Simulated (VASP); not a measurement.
A run of VASP 6.6.1 is set up as follows.

Contents of INCAR:

```
ALGO = Normal
EDIFF = 1E-6
ENCUT = 500
GGA = PE
GGA_COMPAT = False
ISIF = 2
ISMEAR = 0
LASPH = True
LCHARG = False
LREAL = False
LWAVE = False
NBANDS = 43
NELM = 120
PREC = Accurate
SIGMA = 0.2
```

KPOINTS

```
k-points
0
Gamma
  4 4 4
```

POSCAR

```
Si3Ru4
1.0
    4.7535837652      0.0000000000      0.0000000000
    0.0000000000      4.7535837652      0.0000000000
    0.0000000000      0.0000000000      4.7535837652
Si Ru
3 4
Direct
    0.5000000000      0.0000000000      0.0000000000
    0.0000000000      0.5000000000      0.0000000000
    0.0000000000      0.0000000000      0.5000000000
    0.0000000000      0.0000000000      0.0000000000
    0.0000000000      0.5000000000      0.5000000000
    0.5000000000      0.0000000000      0.5000000000
    0.5000000000      0.5000000000      0.0000000000
```

Potentials or basis: VASP PAW PBE potentials, release 64 (Si, Ru_pv).

Command:

```sh
$ cat potpaw_PBE.64/Si/POTCAR potpaw_PBE.64/Ru_pv/POTCAR > POTCAR
$ mpirun -np 1 vasp_std > vasp.out
```

Question: Estimate the band gap on the k mesh.

Answer: Zero (band 34 reaches 10.03 eV, above the bottom of band 35 at 9.49 eV).

Question: Estimate the pressure.

Answer: 0.6 GPa.

The PBE single point behind this (7 atoms in its input) took 46 s (wall time) on one MPI rank of Intel Xeon Platinum 8259CL (Skylake/Cascade Lake). The host was shared, so the time is rough.
